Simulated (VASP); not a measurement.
# CoCl2 in VASP: single point with r2SCAN+U

Aim: the single point of CoCl2 with r2SCAN+U.

All numbers are computed with VASP 6.6.1; they aren't measurements. Logs are shortened: lines on timing, memory, paths and dates and some standing lists are left out, and cuts for length are marked.

## 1. The cell of the first run

The cell holds a slab with vacuum, 9 atoms: a = 3.570 Å, b = 5.879 Å, c = 21.100 Å, α = 90.00°, β = 90.00°, γ = 91.62°.

## 2. Single point, r2SCAN+U, collinear spin, ferrimagnetic start

POSCAR reads:

```
CoCl2
1.0
    3.5700030000      0.0000000000      0.0000000000
   -0.1664830000      5.8766730000      0.0000000000
    0.0000000000      0.0000000000     21.0995220000
Co Cl
3 6
Direct
    0.4361160000      0.9998510000      0.1122870000
    0.9875590000      0.0302130000      0.2637870000
    0.4152680000      0.0125700000      0.4072320000
    0.4034860000      0.2044620000      0.0202420000
    0.9224330000      0.2470370000      0.1612850000
    0.3957980000      0.2386660000      0.3105400000
    0.8954790000      0.7811250000      0.0697640000
    0.4693340000      0.7837340000      0.2133600000
    0.9651260000      0.7332090000      0.3646270000
```

INCAR.step1 reads:

```
SYSTEM = CoCl2
PREC     = Accurate       ! precision mode
ENCUT    = 520            ! plane-wave cutoff, eV
ISMEAR   = -1             ! smearing method
SIGMA    = 0.1            ! smearing width, eV
LREAL    = .False.        ! projectors in reciprocal space
LASPH    = .True.         ! aspherical terms in the spheres
NELM     = 150            ! most SCF steps
ISPIN    = 2              ! spin polarisation
MAGMOM   = 3 -3 3 0 0 0 0 0 0 ! initial moments
LMAXMIX  = 4              ! l up to which the mixer works
LDAU     = .True.         ! DFT+U
LDAUTYPE = 1            
LDAUL    = 2 -1           ! shell
LDAUU    = 3.3 0          ! U, eV
LDAUJ    = 0.66 0       
NBANDS   = 48             ! bands
GGA      = PE             ! functional
ALGO     = Normal         ! electronic algorithm
EDIFF    = 1E-4           ! SCF threshold, eV
LWAVE    = .True.         ! write WAVECAR
LCHARG   = .False.        ! write CHGCAR
```

INCAR.step2 reads:

```
SYSTEM = CoCl2
PREC     = Accurate       ! precision mode
ENCUT    = 520            ! plane-wave cutoff, eV
EDIFF    = 1E-7           ! SCF threshold, eV
ISMEAR   = -1             ! smearing method
SIGMA    = 0.1            ! smearing width, eV
LREAL    = .False.        ! projectors in reciprocal space
LASPH    = .True.         ! aspherical terms in the spheres
NELM     = 150            ! most SCF steps
ALGO     = Normal         ! electronic algorithm
ISIF     = 2              ! what is computed and relaxed
LWAVE    = .False.        ! write WAVECAR
LCHARG   = .False.        ! write CHGCAR
ISPIN    = 2              ! spin polarisation
MAGMOM   = 3 -3 3 0 0 0 0 0 0 ! initial moments
LORBIT   = 11             ! projections on sites
LMAXMIX  = 4              ! l up to which the mixer works
LDAU     = .True.         ! DFT+U
LDAUTYPE = 1            
LDAUL    = 2 -1           ! shell
LDAUU    = 3.3 0          ! U, eV
LDAUJ    = 0.66 0       
LDAUPRINT= 1            
METAGGA  = R2SCAN         ! meta-GGA
LMIXTAU  = .True.       
NBANDS   = 48             ! bands
ISTART   = 1
```

KPOINTS reads:

```
Automatic mesh
0
Gamma
  5 3 1
  0 0 0
```

Potentials or basis: VASP PAW PBE potentials, release 64 (Co, Cl).

The run is started by

```bash
$ cat potpaw_PBE.64/Co/POTCAR potpaw_PBE.64/Cl/POTCAR > POTCAR
$ cp INCAR.step1 INCAR
$ mpirun -np 1 vasp_std > vasp.out
$ cp INCAR.step2 INCAR
$ mpirun -np 1 vasp_std > vasp.out
```

OUTCAR:

```text
SYSTEM = CoCl2
   PREC = Accurate
   ENCUT = 520
   EDIFF = 1E-7
   ISMEAR = -1
   LREAL = .False.
   LASPH = .True.
   NELM = 150
   ISIF = 2
   ISPIN = 2
   LORBIT = 11
   METAGGA = R2SCAN
   ISTART = 1

 ion  position               nearest neighbor table
   1  0.436  1.000  0.112-   4 2.29   7 2.30   7 2.46   5 2.46   8 2.49   5 2.59
   2  0.988  0.030  0.264-   6 2.12   8 2.52   5 2.52   8 2.55   6 2.66   9 2.75
   3  0.415  0.013  0.407-   9 2.44   6 2.44   9 2.75
   4  0.403  0.204  0.020-   1 2.29
   5  0.922  0.247  0.161-   1 2.46   2 2.52   1 2.59
   6  0.396  0.239  0.311-   2 2.12   3 2.44   2 2.66
   7  0.895  0.781  0.070-   1 2.30   1 2.46
   8  0.469  0.784  0.213-   1 2.49   2 2.52   2 2.55
   9  0.965  0.733  0.365-   3 2.44   3 2.75   2 2.75

  LATTYP: Found a simple monoclinic cell.
 ALAT       =     3.5700030000
 B/A-ratio  =     5.9102252855
 C/A-ratio  =     1.6467859310
 COS(beta)  =    -0.0283181035

  Lattice vectors:

 A1 = (   3.5700030000,   0.0000000000,   0.0000000000)
 A2 = (   0.0000000000,   0.0000000000, -21.0995220000)
 A3 = (  -0.1664830000,   5.8766730000,   0.0000000000)

Analysis of symmetry for initial positions (statically):
=====================================================================
 Subroutine PRICEL returns:
 Original cell was already a primitive cell.

 Routine SETGRP: Setting up the symmetry group for a
 simple monoclinic supercell.

 Subroutine GETGRP returns: Found  1 space group operations
 (whereof  1 operations were pure point group operations)
 out of a pool of  4 trial point group operations.

The static configuration has the point symmetry C_1 .

Analysis of symmetry for dynamics (positions and initial velocities):
=====================================================================
 Subroutine PRICEL returns:
 Original cell was already a primitive cell.

 Routine SETGRP: Setting up the symmetry group for a
 simple monoclinic supercell.

 Subroutine GETGRP returns: Found  1 space group operations
 (whereof  1 operations were pure point group operations)
 out of a pool of  4 trial point group operations.

The dynamic configuration has the point symmetry C_1 .

Analysis of structural, dynamic, and magnetic symmetry:
=====================================================================
 Subroutine PRICEL returns:
 Original cell was already a primitive cell.

[... 249 lines left out ...]
  ---------------------------------------------------
  free energy    TOTEN  =       -78.60802537 eV

  energy without entropy =      -78.45976531  energy(sigma->0) =      -78.53389534

 E-fermi :  -2.3282     XC(G=0):  -4.7161

 val. band max:       -2.4103574944   @ k =   0.0000   0.0000   0.0000
 cond. band min:      -2.1799652276   @ k =   0.2000   0.3333   0.0000
 fundamental gap:      0.2303922668
 Fermi energy:        -2.3282088555

 spin component 1

 k-point     1 :       0.0000    0.0000    0.0000
  band No.  band energies     occupation
      1     -18.8072      1.00000
      2     -17.7487      1.00000
      3     -17.5344      1.00000
      4     -17.0227      1.00000
      5     -16.7194      1.00000
      6     -16.4093      1.00000
[... 381 lines left out ...]
     45       4.8178      0.00000
     46       4.9653      0.00000
 Fermi energy:        -2.3282088555

 spin component 2

 k-point     1 :       0.0000    0.0000    0.0000
  band No.  band energies     occupation
      1     -18.9289      1.00000
      2     -17.7606      1.00000
      3     -17.5274      1.00000
      4     -16.9029      1.00000
      5     -16.4453      1.00000
      6     -15.7705      1.00000
[... 381 lines left out ...]
     45       5.2104      0.00000
     46       5.3200      0.00000
 [bands above 46 left out]

------------------------ aborting loop because EDIFF is reached ----------------------------------------

  FORCE on cell =-STRESS in cart. coord.  units (eV):
  Direction    XX          YY          ZZ          XY          YZ          ZX
  --------------------------------------------------------------------------------------
  -------------------------------------------------------------------------------------
  Total       -0.5365815     -1.2121733     -2.5203844      2.2205667      0.9762383      0.3697603
  in kB       -1.9421087     -4.3873528     -9.1223060      8.0371428      3.5334073      1.3383143
  external PRESSURE =      -5.1505892 kB  Pullay stress =       0.0000000 kB

 VOLUME and BASIS-vectors are now :
 -----------------------------------------------------------------------------
  energy-cutoff  :      520.00
  volume of cell :      442.66
      direct lattice vectors                 reciprocal lattice vectors
     3.570003000  0.000000000  0.000000000     0.280111809  0.007935418  0.000000000
    -0.166483000  5.876673000  0.000000000     0.000000000  0.170164309  0.000000000
     0.000000000  0.000000000 21.099522000     0.000000000  0.000000000  0.047394439

 POSITION                                       TOTAL-FORCE (eV/Angst)
 -----------------------------------------------------------------------------------
      1.39048      5.87580      2.36920        -0.451841      0.225083     -0.185135
      3.52056      0.17755      5.56578        -1.724091     -1.632213     -1.904885
      1.48042      0.07387      8.59240         0.077044     -0.899710     -1.564076
      1.40641      1.20156      0.42710        -0.005049      0.160565     -0.068768
      3.25196      1.45176      3.40304         0.342076     -0.351001      0.643197
      1.37327      1.40256      6.55225         1.649904      0.978405      1.627852
      3.06682      4.59042      1.47199         0.456626     -0.300331     -0.013186
      1.54505      4.60575      4.50179        -0.119089      0.494159      0.572141
      3.32344      4.30883      7.69346        -0.225580      1.325043      0.892861
 -----------------------------------------------------------------------------------
    total drift:                                0.000141      0.004157     -0.005375

  FREE ENERGIE OF THE ION-ELECTRON SYSTEM (eV)
  ---------------------------------------------------
  free  energy   TOTEN  =       -78.6080253748 eV

  energy  without entropy=      -78.4597653069  energy(sigma->0) =      -78.53389534

 total charge

# of ion       s       p       d       tot
------------------------------------------
    1        0.312   0.359   7.014   7.684
    2        0.306   0.325   7.032   7.662
    3        0.201   0.140   7.441   7.782
    4        1.620   3.433   0.000   5.053
    5        1.609   3.549   0.000   5.159
    6        1.608   3.581   0.000   5.190
    7        1.613   3.524   0.000   5.137
    8        1.609   3.549   0.000   5.158
    9        1.608   3.511   0.000   5.118
--------------------------------------------------
tot         10.486  21.971  21.486  53.944

 magnetization (x)

# of ion       s       p       d       tot
------------------------------------------
    1        0.022   0.019   2.706   2.746
    2       -0.030  -0.022  -2.687  -2.740
    3        0.021   0.014   2.051   2.087
    4        0.014   0.404   0.000   0.418
    5        0.002   0.007   0.000   0.009
    6       -0.004  -0.049   0.000  -0.053
    7        0.008   0.161   0.000   0.170
    8       -0.001  -0.032   0.000  -0.034
    9        0.000  -0.011   0.000  -0.011
--------------------------------------------------
tot          0.031   0.491   2.070   2.592
```

Wall time 2.6 h (1 thread of AMD EPYC 7R43 (Zen 3), shared host); peak memory 0.93 GiB.

What came out:

- Free energy: -78.6080 eV
- Largest force: 3.044 eV/Å
- Net moment: 2.79 μB per cell
- Site moments: Co +2.75, -2.74, +2.09; Cl +0.42, +0.01, -0.05, +0.17, -0.03, -0.01 μB
- Valence electrons inside the program's atomic spheres: Co 7.68, 7.66, 7.78; Cl 5.05, 5.16, 5.19, 5.14, 5.12 (each value once)

Forces in eV/Å, atoms in the order of the input:
```
Co  -0.452  0.225 -0.185
Co  -1.724 -1.632 -1.905
Co   0.077 -0.900 -1.564
Cl  -0.005  0.161 -0.069
Cl   0.342 -0.351  0.643
Cl   1.650  0.978  1.628
Cl   0.457 -0.300 -0.013
Cl  -0.119  0.494  0.572
Cl  -0.226  1.325  0.893
```

Levels at points of the mesh, in eV from the Fermi level:
Spin up:
| k point | band 32 | band 33 | band 34 | band 35 | band 36 | band 37 | band 38 | band 39 | band 40 | band 41 |
| --- | --- | --- | --- | --- | --- | --- | --- | --- | --- | --- |
| (0.00, 0.00, 0.00) | -1.13 | -0.78 | -0.70 | -0.25 | -0.09 | 0.85 | 2.33 | 2.79 | 2.98 | 4.66 |
Spin down:
```csv
k point,band 30,band 31,band 32,band 33,band 34,band 35,band 36,band 37
"(0.00, 0.00, 0.00)",-0.85,-0.78,-0.21,-0.08,0.63,1.25,3.33,3.89
```

Eigenvalues of the final occupation matrices:
```
    site  spin  trace               eigenvalues
site 1 d     1   4.87  0.96 0.96 0.97 0.99 0.99
site 1 d     2   2.16  0.03 0.12 0.16 0.89 0.95
site 2 d     1   2.18  0.03 0.08 0.16 0.96 0.96
site 2 d     2   4.87  0.96 0.96 0.97 0.98 1.00
site 3 d     1   4.76  0.94 0.94 0.95 0.96 0.96
site 3 d     2   2.70  0.02 0.04 0.77 0.94 0.94
```

Caveat: the PAW data sets were made with another functional, which shifts forces and pressure a little. The state reached can hang on the start; a lower one may exist.
